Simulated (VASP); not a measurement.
# TiGeSe4 (P1) in VASP: single point with PBE

Aim: the single point of TiGeSe4 with PBE.

Everything below comes from runs of VASP 6.6.1. Logs are shortened: lines on timing, memory, paths and dates and some standing lists are left out, and cuts for length are marked.

### Step 1. The cell of the first run

The typed cell holds 12 atoms: a = 3.585 Å, b = 3.585 Å, c = 27.501 Å, α = 90.12°, β = 89.96°, γ = 119.98°.

### Step 2. Single point, PBE

File INCAR:

```
PREC = Accurate
ENCUT = 520
EDIFF = 1E-6
ISMEAR = 0
SIGMA = 0.2
LREAL = F
LASPH = T
NELM = 100
ALGO = Normal
ISIF = 2
LWAVE = F
LCHARG = F
GGA = PE
NBANDS = 62
```

File KPOINTS:

```
regular mesh
0
Gamma
  6 6 1
```

File POSCAR:

```
TiGeSe4
1.0
    3.5854242646      0.0005923401      0.0017423066
   -1.7921378120      3.1047848295     -0.0041736982
    0.0059352607     -0.0257324372     27.5008712017
Ti Ge Se
2 2 8
Direct
    0.0074049798     -0.0153465293     -0.0006688260
    1.0046405363      0.0024447751      0.5001769981
    1.0118566631      0.0216316421      0.2497810790
   -0.0244754521     -0.0100586780      0.7506808946
    0.6715649108      0.3353530669      0.4444551109
    0.6734392007      0.3178671821      0.9436137902
    0.6784652485      0.3541378947      0.1941178775
    0.6421763925      0.3227033221      0.6950091497
    0.3454381813      0.6893046309      0.3054637054
    0.3091186304      0.6578975235      0.8063482485
    0.3411909854      0.6532853156      0.0550735440
    0.3391797235      0.6707798543      0.5559484282
```

Potentials or basis: VASP PAW PBE potentials, release 64 (Ti_sv, Ge_d, Se).

Command:

```
$ cat potpaw_PBE.64/Ti_sv/POTCAR potpaw_PBE.64/Ge_d/POTCAR potpaw_PBE.64/Se/POTCAR > POTCAR
$ mpirun -np 1 vasp_std > vasp.out
```

OUTCAR:

```text
PREC = Accurate
   ENCUT = 520
   EDIFF = 1E-6
   ISMEAR = 0
   LREAL = F
   LASPH = T
   NELM = 100
   ISIF = 2
   GGA = PE

 ion  position               nearest neighbor table
   1  0.007  0.985  0.999-   6 2.57  11 2.57   6 2.57  11 2.58  11 2.58   6 2.58
   2  0.005  0.002  0.500-  12 2.57   5 2.57   5 2.58   5 2.58  12 2.58  12 2.58
   3  0.012  0.022  0.250-   7 2.57   7 2.57   9 2.57   9 2.57   9 2.57   7 2.58
   4  0.976  0.990  0.751-   8 2.57  10 2.57  10 2.57   8 2.58  10 2.58   8 2.58
   5  0.672  0.335  0.444-   2 2.57   2 2.58   2 2.58
   6  0.673  0.318  0.944-   1 2.57   1 2.57   1 2.58
   7  0.678  0.354  0.194-   3 2.57   3 2.57   3 2.58
   8  0.642  0.323  0.695-   4 2.57   4 2.58   4 2.58
   9  0.345  0.689  0.305-   3 2.57   3 2.57   3 2.57
  10  0.309  0.658  0.806-   4 2.57   4 2.57   4 2.58
  11  0.341  0.653  0.055-   1 2.57   1 2.58   1 2.58
  12  0.339  0.671  0.556-   2 2.57   2 2.58   2 2.58

  LATTYP: Found a triclinic cell.
 ALAT       =     3.5848938889
 B/A-ratio  =     1.0001480791
 C/A-ratio  =     7.6713243777
 COS(alpha) =     0.0007016074
 COS(beta)  =     0.0020825186
 COS(gamma) =     0.4997711857

  Lattice vectors:

 A1 = (   1.7921378120,  -3.1047848295,   0.0041736982)
 A2 = (   3.5854242646,   0.0005923401,   0.0017423066)
 A3 = (   0.0059352607,  -0.0257324372,  27.5008712017)

Analysis of symmetry for initial positions (statically):
=====================================================================
 Subroutine PRICEL returns:
 Original cell was already a primitive cell.

 Routine SETGRP: Setting up the symmetry group for a
 triclinic supercell.

 Subroutine GETGRP returns: Found  1 space group operations
 (whereof  1 operations were pure point group operations)
 out of a pool of  2 trial point group operations.

The static configuration has the point symmetry C_1 .

Analysis of symmetry for dynamics (positions and initial velocities):
=====================================================================
 Subroutine PRICEL returns:
 Original cell was already a primitive cell.

 Routine SETGRP: Setting up the symmetry group for a
 triclinic supercell.

 Subroutine GETGRP returns: Found  1 space group operations
 (whereof  1 operations were pure point group operations)
 out of a pool of  2 trial point group operations.

The dynamic configuration has the point symmetry C_1 .

[... 123 lines left out ...]
   PSTRESS=    0.0 pullay stress
   NELECT =     100.0000    total number of electrons
   NUPDOWN=      -1.0000    fix difference up-down
   EMIN   =  10.00;   EMAX   =-10.00  energy-range for DOS
   EFERMI =   0.00;   METHOD = LEGACY
   ISMEAR =     0;   SIGMA  =   0.20  broadening in eV -4-tet -1-fermi 0-gaus
   EFERMI_NEDOS =   21; number of points for ismear=-14 and -15
   IALGO  =     38    algorithm
   IMIX   =      4    mixing-type and parameters
     AMIX     =   0.40;   BMIX     =  1.00
     AMIX_MAG =   1.60;   BMIX_MAG =  1.00
  volume/ion in A,a.u.               =      25.51       172.18
  Fermi-wavevector in a.u.,A,eV,Ry     =   1.127427  2.130528 17.294245  1.271091
  Thomas-Fermi vector in A             =   2.264113
   LORBIT       =      0    0 simple, 1 ext, 2 COOP (PROOUT), +10 PAW based schemes
   GGA     = PE    functional components
   LHFCALC =     F    Hartree Fock is set to
   AEXX    =    0.0000 exact exchange contribution
   IVDW    =     0    specifies the selected vdW correction
   LEPSILON=     F    determine dielectric tensor
   LRPA    =     F    only Hartree local field effects (RPA)
 non-spin polarized calculation
 Gauss-broadening in eV      SIGMA  =   0.20
  energy-cutoff  :      520.00
  volume of cell :      306.17
 maximum number of plane-waves:      8303
 NGX is ok and might be reduce to    28
   NGX = 13   NGY = 13   NGZ =103

 number of electron     100.0000008 magnetization

 Free energy of the ion-electron system (eV)
  ---------------------------------------------------
  ext. energy  EPLUGINS =         0.00000000
  ---------------------------------------------------
  free energy    TOTEN  =       -60.19059229 eV

  energy without entropy =      -60.10454582  energy(sigma->0) =      -60.14756906

 E-fermi :   3.0628     XC(G=0):  -9.0492

 val. band max:        2.9968198816   @ k =   0.1667  -0.0000  -0.0000
 cond. band min:       3.1033390794   @ k =   0.5000  -0.0000   0.0000
 fundamental gap:      0.1065191978
 Fermi energy:         3.0627558585

 k-point     1 :       0.0000    0.0000    0.0000
  band No.  band energies     occupation
      1     -54.6353      2.00000
      2     -54.6352      2.00000
      3     -30.8540      2.00000
      4     -30.8536      2.00000
      5     -30.8390      2.00000
      6     -30.8388      2.00000
[... 1289 lines left out ...]
     61       6.4387      0.00000
     62       6.5368      0.00000

------------------------ aborting loop because EDIFF is reached ----------------------------------------

  FORCE on cell =-STRESS in cart. coord.  units (eV):
  Direction    XX          YY          ZZ          XY          YZ          ZX
  --------------------------------------------------------------------------------------
  -------------------------------------------------------------------------------------
  Total        0.2070133      0.2064029      0.2115591     -0.0128006     -0.0008101     -0.0245920
  in kB        1.0833017      1.0801074      1.1070897     -0.0669857     -0.0042391     -0.1286903
  external PRESSURE =       1.0901663 kB  Pullay stress =       0.0000000 kB

 VOLUME and BASIS-vectors are now :
 -----------------------------------------------------------------------------
  energy-cutoff  :      520.00
  volume of cell :      306.17
      direct lattice vectors                 reciprocal lattice vectors
     3.585424265  0.000592340  0.001742307     0.278880383  0.160974909  0.000090435
    -1.792137812  3.104784829 -0.004173698    -0.000053352  0.322053121  0.000301355
     0.005935261 -0.025732437 27.500871202    -0.000017676  0.000038678  0.036362524

 POSITION                                       TOTAL-FORCE (eV/Angst)
 -----------------------------------------------------------------------------------
     -1.73215      3.03143     27.47838        -0.006725      0.009893      0.001504
      0.01523     -0.00528     13.75530         0.005344      0.006781      0.007192
      0.00523      0.06074      6.86913         0.000098      0.002562      0.004039
      1.72801      3.05482     20.64195        -0.002358      0.003971     -0.002961
      1.80948      1.03016     12.22267         0.001011     -0.001684     -0.019274
      1.85050      0.96303     25.95005         0.007217     -0.003448     -0.019729
      1.79907      1.09493      5.33811         0.000151     -0.002799     -0.028337
      1.72827      0.98442     19.11313         0.000963     -0.001315     -0.027262
      0.00503      2.13249      8.39824         0.000123     -0.001481      0.025835
     -0.06594      2.02206     22.17307         0.003813     -0.002618      0.027038
      0.05286      2.02710      1.51244        -0.002519     -0.005134      0.019765
      0.01727      2.06852     15.28686        -0.007118     -0.004728      0.012191
 -----------------------------------------------------------------------------------
    total drift:                                0.000371      0.000151     -0.000546

  FREE ENERGIE OF THE ION-ELECTRON SYSTEM (eV)
  ---------------------------------------------------
  free  energy   TOTEN  =       -60.1905922938 eV

  energy  without entropy=      -60.1045458248  energy(sigma->0) =      -60.14756906
```

OSZICAR:

```text
N       E                     dE             d eps       ncg     rms          rms(c)
DAV:   1     0.118265026643E+04    0.11827E+04   -0.43601E+04  3172   0.228E+03
DAV:   2     0.163715186464E+03   -0.10189E+04   -0.98024E+03  2528   0.740E+02
DAV:   3    -0.470304359071E+02   -0.21075E+03   -0.20175E+03  3426   0.199E+02
DAV:   4    -0.658238551359E+02   -0.18793E+02   -0.18614E+02  3472   0.659E+01
[... 11 lines left out ...]
DAV:  16    -0.601905524486E+02   -0.90137E-06   -0.94201E-04  2952   0.106E-01    0.468E-02
DAV:  17    -0.601905892443E+02   -0.36796E-04   -0.31420E-04  2968   0.556E-02    0.268E-02
DAV:  18    -0.601905882810E+02    0.96326E-06   -0.50328E-05  3010   0.299E-02    0.841E-03
DAV:  19    -0.601905913492E+02   -0.30682E-05   -0.13642E-05  2712   0.127E-02    0.453E-03
DAV:  20    -0.601905922938E+02   -0.94460E-06   -0.36495E-06  2014   0.683E-03
   1 F= -.60190592E+02 E0= -.60147569E+02  d E =-.860465E-01
```

stdout:

```text
POSCAR found type information on POSCAR TiGeSe
 POSCAR found :  3 types and      12 ions
 scaLAPACK will be used
 LDA part: xc-table for (Slater+PW92), standard interpolation
 POSCAR, INCAR and KPOINTS ok, starting setup
 FFT: planning ... GRIDC
 FFT: planning ... GRID_SOFT
 FFT: planning ... GRID
 WAVECAR not read
 entering main loop
```

It took 10 min on 1 thread of Intel Xeon Platinum 8259CL at 2.50GHz (Skylake/Cascade Lake), shared host; peak memory 0.58 GiB.

Results:

- Free energy: -60.1906 eV
- Pressure: 0.1 GPa
- Largest force: 0.028 eV/Å
- Band gap on the k mesh: zero (bands 50 and 51 overlap by 0.58 eV)

Forces in eV/Å, atoms in the order of the input:
```
Ti  -0.007  0.010  0.002
Ti   0.005  0.007  0.007
Ge   0.000  0.003  0.004
Ge  -0.002  0.004 -0.003
Se   0.001 -0.002 -0.019
Se   0.007 -0.003 -0.020
Se   0.000 -0.003 -0.028
Se   0.001 -0.001 -0.027
Se   0.000 -0.001  0.026
Se   0.004 -0.003  0.027
Se  -0.003 -0.005  0.020
Se  -0.007 -0.005  0.012
```

Levels at points of the mesh, in eV from the Fermi level:
| k point | band 48 | band 49 | band 50 | band 51 | band 52 | band 53 |
| --- | --- | --- | --- | --- | --- | --- |
| (0.00, 0.00, 0.00) | 0.37 | 0.37 | 0.38 | 0.44 | 0.44 | 0.44 |
| (0.50, 0.00, 0.00) | -1.12 | -0.60 | -0.60 | -0.20 | -0.11 | 0.04 |
| (0.00, 0.50, 0.00) | -1.13 | -0.60 | -0.60 | -0.20 | -0.11 | 0.04 |
| (0.50, 0.50, 0.00) | -1.13 | -0.60 | -0.60 | -0.20 | -0.11 | 0.04 |

The gap in the log of VASP goes by the Fermi energy; the results here count the filled bands.